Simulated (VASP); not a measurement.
# W16O (a cell with a defect) in VASP: single point with PBE

Aim: the single point of W16O (a cell with a defect) with PBE.

Everything below comes from runs of VASP 6.6.1. Logs are shortened: lines on timing, memory, paths and dates and some standing lists are left out, and cuts for length are marked.

## Step 1: The cell of the first run

The cell holds a defect, 17 atoms: a = 6.320 Å, b = 6.320 Å, c = 6.320 Å, α = 90.00°, β = 90.00°, γ = 90.00°.

## Step 2: Single point, PBE

INCAR reads:

```
SYSTEM = W16O
PREC     = Accurate       ! precision mode
ENCUT    = 1000           ! plane-wave cutoff, eV
EDIFF    = 1E-6           ! SCF threshold, eV
ISMEAR   = -1             ! smearing method
SIGMA    = 0.1            ! smearing width, eV
LREAL    = Auto         
LASPH    = .True.         ! aspherical terms in the spheres
NELM     = 120            ! most SCF steps
ALGO     = Normal         ! electronic algorithm
ISIF     = 2              ! what is computed and relaxed
LWAVE    = .False.        ! write WAVECAR
LCHARG   = .False.        ! write CHGCAR
GGA      = PE             ! functional
NBANDS   = 129            ! bands
GGA_COMPAT= .False.
```

KPOINTS reads:

```
regular mesh
0
Gamma
  3 3 3
  0 0 0
```

POSCAR reads:

```
W16O
1.0
    6.3200000000      0.0000000000      0.0000000000
    0.0000000000      6.3200000000      0.0000000000
    0.0000000000      0.0000000000      6.3200000000
W O
16 1
Direct
    0.0026165965     -0.0060157396      0.0009905483
    0.4960316190     -0.0060170554      0.0009863641
    0.0010442167      0.5000063320      0.0010125261
    0.0005700678     -0.0052580994      0.5009929384
    0.2493207408      0.2489301062      0.2492734530
    0.4976082123      0.5000057791      0.0010135385
    0.4981030464     -0.0052782357      0.5009916758
    0.7493239666      0.2380474517      0.2277316234
    0.0225485460      0.5108702996      0.5010098304
    0.2493275959      0.7549660852      0.2477109748
    0.2493242533      0.2489203173      0.7527330203
    0.4761158200      0.5108371321      0.5010180883
    0.7493292760      0.7542321536      0.2497769380
    0.7493258436      0.2381116188      0.7742008092
    0.2493298363      0.7549533276      0.7542875826
    0.7493302007      0.7542166163      0.7522337784
    0.7493492419      0.3744214505      0.5009456405
```

Potentials or basis: VASP PAW PBE potentials, release 64 (W_sv, O_h).

The run is started by

```bash
$ cat potpaw_PBE.64/W_sv/POTCAR potpaw_PBE.64/O_h/POTCAR > POTCAR
$ mpirun -np 1 vasp_std > vasp.out
```

OUTCAR:

```text
SYSTEM = W16O
   PREC = Accurate
   ENCUT = 1000
   EDIFF = 1E-6
   ISMEAR = -1
   LREAL = Auto
   LASPH = .True.
   NELM = 120
   ISIF = 2
   GGA = PE

 ion  position               nearest neighbor table
   1  0.003  0.994  0.001-   8 2.64  14 2.65  15 2.67  10 2.67  16 2.71  13 2.71  11 2.74   5 2.74
                             2 3.12   3 3.12   4 3.16   4 3.16   3 3.20   2 3.20
   2  0.496  0.994  0.001-   8 2.64  14 2.65  15 2.67  10 2.67  16 2.71  13 2.71  11 2.74   5 2.74
                             1 3.12   6 3.12   7 3.16   7 3.16   6 3.20   1 3.20
   3  0.001  0.500  0.001-   8 2.71  14 2.71   5 2.73  11 2.73  10 2.74  15 2.74  16 2.75  13 2.75
                             1 3.12   6 3.14   9 3.16   9 3.16   6 3.18   1 3.20
   4  0.001  0.995  0.501-  10 2.71  15 2.71  13 2.71  16 2.71   5 2.75  11 2.75   8 2.81  14 2.81
                             9 3.06   7 3.14   1 3.16   1 3.16   7 3.18   9 3.26
   5  0.249  0.249  0.249-  12 2.71   9 2.71   3 2.73   6 2.73   1 2.74   2 2.74   4 2.75   7 2.75
                            10 3.12  11 3.14   8 3.16   8 3.16  11 3.18  10 3.20
   6  0.498  0.500  0.001-   8 2.71  14 2.71   5 2.73  11 2.73  10 2.74  15 2.74  13 2.75  16 2.75
                             2 3.12   3 3.14  12 3.16  12 3.16   3 3.18   2 3.20
   7  0.498  0.995  0.501-  10 2.71  15 2.71  13 2.71  16 2.71   5 2.75  11 2.75   8 2.81  14 2.81
                            12 3.06   4 3.14   2 3.16   2 3.16   4 3.18  12 3.26
   8  0.749  0.238  0.228-  17 1.93   1 2.64   2 2.64   6 2.71   3 2.71   7 2.81   4 2.81  14 2.87
                            12 2.99   9 2.99  13 3.06   5 3.16   5 3.16  13 3.27  14 3.45
   9  0.023  0.511  0.501-  17 1.93  15 2.65  10 2.65   5 2.71  11 2.71  16 2.80  13 2.81  12 2.87
                            14 2.99   8 2.99   4 3.06   3 3.16   3 3.16   4 3.26  12 3.45
  10  0.249  0.755  0.248-   9 2.65  12 2.65   2 2.67   1 2.67   7 2.71   4 2.71   6 2.74   3 2.74
                            15 3.12   5 3.12  13 3.16  13 3.16   5 3.20  15 3.20
  11  0.249  0.249  0.753-  12 2.71   9 2.71   3 2.73   6 2.73   2 2.74   1 2.74   4 2.75   7 2.75
                            15 3.12   5 3.14  14 3.16  14 3.16   5 3.18  15 3.20
  12  0.476  0.511  0.501-  17 1.93  15 2.65  10 2.65  11 2.71   5 2.71  16 2.81  13 2.81   9 2.87
                            14 2.99   8 2.99   7 3.06   6 3.16   6 3.16   7 3.26   9 3.45
  13  0.749  0.754  0.250-   1 2.71   2 2.71   7 2.71   4 2.71   3 2.75   6 2.75   9 2.81  12 2.81
                             8 3.06  16 3.14  10 3.16  10 3.16  16 3.18   8 3.27
  14  0.749  0.238  0.774-  17 1.93   1 2.65   2 2.65   6 2.71   3 2.71   7 2.81   4 2.81   8 2.87
                            12 2.99   9 2.99  16 3.06  11 3.16  11 3.16  16 3.26   8 3.45
  15  0.249  0.755  0.754-   9 2.65  12 2.65   2 2.67   1 2.67   7 2.71   4 2.71   6 2.74   3 2.74
                            10 3.12  11 3.12  16 3.16  16 3.16  11 3.20  10 3.20
  16  0.749  0.754  0.752-   1 2.71   2 2.71   7 2.71   4 2.71   3 2.75   6 2.75   9 2.80  12 2.81
                            14 3.06  13 3.14  15 3.16  15 3.16  13 3.18  14 3.26
  17  0.749  0.374  0.501-   8 1.93  14 1.93   9 1.93  12 1.93

  LATTYP: Found a simple cubic cell.
 ALAT       =     6.3200000000

  Lattice vectors:

 A1 = (   6.3200000000,   0.0000000000,   0.0000000000)
 A2 = (   0.0000000000,   6.3200000000,   0.0000000000)
 A3 = (   0.0000000000,   0.0000000000,   6.3200000000)

Analysis of symmetry for initial positions (statically):
=====================================================================
 Subroutine PRICEL returns:
 Original cell was already a primitive cell.

 Routine SETGRP: Setting up the symmetry group for a
 simple cubic supercell.

 Subroutine GETGRP returns: Found  1 space group operations
 (whereof  1 operations were pure point group operations)
 out of a pool of 48 trial point group operations.

The static configuration has the point symmetry C_1 .

Analysis of symmetry for dynamics (positions and initial velocities):
=====================================================================
 Subroutine PRICEL returns:
 Original cell was already a primitive cell.

 Routine SETGRP: Setting up the symmetry group for a
 simple cubic supercell.

 Subroutine GETGRP returns: Found  1 space group operations
 (whereof  1 operations were pure point group operations)
 out of a pool of 48 trial point group operations.

The dynamic configuration has the point symmetry C_1 .

 Subroutine INISYM returns: Found  1 space group operations
 (whereof  1 operations are pure point group operations),
 and found     1 'primitive' translations

----------------------------------------------------------------------------------------

                                     Primitive cell

  volume of cell :     252.4360

  direct lattice vectors                    reciprocal lattice vectors
[... 68 lines left out ...]
 ===========================================

 Found     14 irreducible k-points:

 Following reciprocal coordinates:
            Coordinates               Weight
  0.000000  0.000000  0.000000      1.000000
  0.333333  0.000000  0.000000      2.000000
  0.000000  0.333333  0.000000      2.000000
  0.000000  0.000000  0.333333      2.000000
  0.333333  0.333333  0.000000      2.000000
  0.000000  0.333333  0.333333      2.000000
  0.333333  0.000000  0.333333      2.000000
 -0.333333  0.333333  0.000000      2.000000
 -0.333333  0.000000  0.333333      2.000000
  0.000000 -0.333333  0.333333      2.000000
  0.333333  0.333333  0.333333      2.000000
 -0.333333  0.333333  0.333333      2.000000
 -0.333333 -0.333333  0.333333      2.000000
  0.333333 -0.333333  0.333333      2.000000
   k-points           NKPTS =     14   k-points in BZ     NKDIM =     14   number of bands    NBANDS=    129
   number of dos      NEDOS =    301   number of ions     NIONS =     17
   total plane-waves  NPLWV = 343000
   dimension x,y,z NGX =    70 NGY =   70 NGZ =   70
   dimension x,y,z NGXF=   140 NGYF=  140 NGZF=  140
   ions per type =              16   1
   NGX,Y,Z   is equivalent  to a cutoff of  18.41, 18.41, 18.41 a.u.
   NGXF,Y,Z  is equivalent  to a cutoff of  36.83, 36.83, 36.83 a.u.
 SYSTEM =  W16O
   PREC   = accura    normal or accurate (medium, high low for compatibility)
   ISTART =      0    job   : 0-new  1-cont  2-samecut
   ICHARG =      2    charge: 1-file 2-atom 10-const
   ISPIN  =      1    spin polarized calculation?
   LNONCOLLINEAR =      F non collinear calculations
   LSORBIT =      F    spin-orbit coupling
   LASPH  =      T    aspherical Exc in radial PAW
   ENCUT  = 1000.0 eV  73.50 Ry    8.57 a.u.  16.30 16.30 16.30*2*pi/ulx,y,z
   NELM   =    120;   NELMIN=  2; NELMDL= -5     # of ELM steps
   EDIFF  = 0.1E-05   stopping-criterion for ELM
   LREAL  =      T    real-space projection
   EDIFFG = 0.1E-04   stopping-criterion for IOM
   NSW    =      0    number of steps for IOM
   IBRION =     -1    ionic relax: 0-MD 1-quasi-New 2-CG
   NFREE  =      0    steps in history (QN), initial steepest desc. (CG)
   ISIF   =      2    stress and relaxation
   ISYM   =      2    0-nonsym 1-usesym 2-fastsym
   POTIM  = 0.5000    time-step for ionic-motion
   TEBEG  =    0.0;   TEEND  =   0.0 temperature during run
   PSTRESS=    0.0 pullay stress
   NELECT =     230.0000    total number of electrons
   NUPDOWN=      -1.0000    fix difference up-down
   EMIN   =  10.00;   EMAX   =-10.00  energy-range for DOS
   EFERMI =   0.00;   METHOD = LEGACY
   ISMEAR =    -1;   SIGMA  =   0.10  broadening in eV -4-tet -1-fermi 0-gaus
   EFERMI_NEDOS =   21; number of points for ismear=-14 and -15
   IALGO  =     38    algorithm
   IMIX   =      4    mixing-type and parameters
     AMIX     =   0.40;   BMIX     =  1.00
     AMIX_MAG =   1.60;   BMIX_MAG =  1.00
  volume/ion in A,a.u.               =      14.85       100.21
  Fermi-wavevector in a.u.,A,eV,Ry     =   1.587086  2.999157 34.270910  2.518841
  Thomas-Fermi vector in A             =   2.686297
   LORBIT       =      0    0 simple, 1 ext, 2 COOP (PROOUT), +10 PAW based schemes
   GGA     = PE    functional components
   LHFCALC =     F    Hartree Fock is set to
   AEXX    =    0.0000 exact exchange contribution
   IVDW    =     0    specifies the selected vdW correction
   LEPSILON=     F    determine dielectric tensor
   LRPA    =     F    only Hartree local field effects (RPA)
 non-spin polarized calculation
  energy-cutoff  :     1000.00
  volume of cell :      252.44
 maximum number of plane-waves:     18168
 NGX is ok and might be reduce to    70

 number of electron     230.0000006 magnetization

 Free energy of the ion-electron system (eV)
  ---------------------------------------------------
  ext. energy  EPLUGINS =         0.00000000
  ---------------------------------------------------
  free energy    TOTEN  =      -210.79066337 eV

  energy without entropy =     -210.51314470  energy(sigma->0) =     -210.65190404

 E-fermi :  11.8734     XC(G=0): -13.7761

 val. band max:       11.8235665906   @ k =   0.0000   0.0000   0.0000
 cond. band min:      11.9613609564   @ k =  -0.3333   0.0000   0.3333
 fundamental gap:      0.1377943658
 Fermi energy:        11.8734308930

 k-point     1 :       0.0000    0.0000    0.0000
  band No.  band energies     occupation
      1     -62.3960      2.00000
      2     -62.3596      2.00000
      3     -62.3428      2.00000
      4     -62.3427      2.00000
      5     -62.2150      2.00000
      6     -62.1731      2.00000
[... 1809 lines left out ...]
    126      13.7953      0.00000
    127      13.8304      0.00000
 [bands above 127 left out]

------------------------ aborting loop because EDIFF is reached ----------------------------------------

  FORCE on cell =-STRESS in cart. coord.  units (eV):
  Direction    XX          YY          ZZ          XY          YZ          ZX
  --------------------------------------------------------------------------------------
  -------------------------------------------------------------------------------------
  Total       32.1761200     31.9635486     32.1896652      0.0076240      0.0057697     -0.0012949
  in kB      204.2175309    202.8683685    204.3035000      0.0483886      0.0366196     -0.0082185
  external PRESSURE =     203.7964665 kB  Pullay stress =       0.0000000 kB

 VOLUME and BASIS-vectors are now :
 -----------------------------------------------------------------------------
  energy-cutoff  :     1000.00
  volume of cell :      252.44
      direct lattice vectors                 reciprocal lattice vectors
     6.320000000  0.000000000  0.000000000     0.158227848  0.000000000  0.000000000
     0.000000000  6.320000000  0.000000000     0.000000000  0.158227848  0.000000000
     0.000000000  0.000000000  6.320000000     0.000000000  0.000000000  0.158227848

 POSITION                                       TOTAL-FORCE (eV/Angst)
 -----------------------------------------------------------------------------------
      0.01654      6.28198      0.00626        -0.006409      0.009313      0.001348
      3.13492      6.28197      0.00623         0.008461      0.006267     -0.003115
      0.00660      3.16004      0.00640         0.011710      0.004448     -0.001333
      0.00360      6.28677      3.16628         0.000094      0.002435     -0.001039
      1.57571      1.57324      1.57541         0.006925      0.002367     -0.002951
      3.14488      3.16004      0.00641        -0.014197      0.004234      0.000561
[... 9 lines left out ...]
      4.73577      4.76665      4.75412         0.004135     -0.002834      0.002441
      4.73589      2.36634      3.16598        -0.002907      0.000303      0.000204
 -----------------------------------------------------------------------------------
    total drift:                                0.026674      0.011850      0.004548

  FREE ENERGIE OF THE ION-ELECTRON SYSTEM (eV)
  ---------------------------------------------------
  free  energy   TOTEN  =      -210.7906633733 eV

  energy  without entropy=     -210.5131446993  energy(sigma->0) =     -210.65190404
```

Wall time 32 min (1 thread of Intel Xeon 6975P-C (Granite Rapids), shared host); peak memory 1.2 GiB.

What came out:

- Free energy: -210.7907 eV
- Pressure: 20.4 GPa
- Largest force: 0.138 eV/Å
- Band gap on the k mesh: zero (bands 115 and 116 overlap by 0.15 eV)

Forces on the atoms (eV/Å):
```
W   -0.006  0.009  0.001
W    0.008  0.006 -0.003
W    0.012  0.004 -0.001
W    0.000  0.002 -0.001
W    0.007  0.002 -0.003
W   -0.014  0.004  0.001
W   -0.004  0.003  0.003
W   -0.006 -0.064 -0.112
W    0.119  0.063 -0.003
W    0.003 -0.018  0.009
W    0.004  0.000 -0.002
W   -0.121  0.065 -0.002
W   -0.002  0.002 -0.003
W    0.004 -0.069  0.120
W   -0.004 -0.010 -0.006
W    0.004 -0.003  0.002
O   -0.003  0.000  0.000
```

Caveat: spin-orbit coupling is left out, which moves the levels of the heavy elements.

The gap in the log of VASP goes by the Fermi energy; the results here count the filled bands.